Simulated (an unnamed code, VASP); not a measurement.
# One calculation of Ca, two programs

INCAR

```
SYSTEM = Ca
ALGO = Normal ; EDIFF = 1E-6
ENCUT = 500 ; GGA = CA
GGA_COMPAT = .False. ; ISIF = 2
ISMEAR = 0 ; LASPH = .True.
LCHARG = .False. ; LREAL = .False.
LWAVE = .False. ; NBANDS = 11
NELM = 120 ; PREC = Accurate
SIGMA = 0.1
```

KPOINTS

```
k-points
0
Gamma
  6 6 6
  0 0 0
```

Contents of POSCAR:

```
Ca
1.0
    3.4886563400      0.0000000000      0.0000000000
    0.0000000000      3.4886563400      0.0000000000
    0.0000000000      0.0000000000      3.4886563400
Ca
1
Direct
    0.0000000000      0.0000000000      0.0000000000
```

Input for the unnamed code:

```yaml
crystal:
  lattice:
    - [3.48865634, 0.0, 0.0]
    - [0.0, 3.48865634, 0.0]
    - [0.0, 0.0, 3.48865634]
  atoms:
    - { symbol: Ca, position: [0.0, 0.0, 0.0] }
basis:
  ecutwfc: 420
kpoints:
  mp_grid: { grid: [6, 6, 6] }
hamiltonian:
  xc: lda
scf:
  occupations: { method: gaussian, width: 0.1 }
output:
  forces: true
  stress: true
  eigenvalues: true
```

Alike in both runs: task single point; functional LDA; k mesh 6 × 6 × 6; occupations gaussian, width 0.1 eV; no spin polarisation.

|  | VASP | unnamed code |
| --- | --- | --- |
| version | VASP 6.6.1 | unnamed code |
| potentials or method | VASP PAW LDA potentials, release 64 (Ca_sv) | scalar-relativistic, plane waves, PAW |
| plane-wave cutoff (eV) | 500 | 420 |
| valence electrons in the cell | 10 | 10 |

```csv
,VASP,unnamed code,unnamed code less VASP
gap on the k mesh at the Fermi level (eV),none,none,-
pressure (GPa),-1.0,-1.0,+0.02
```

LDA's correlation is that of Perdew and Zunger in VASP and of Perdew and Wang (1992) in the unnamed code. A gap of «none» marks a metal or a gap that the smearing closes.
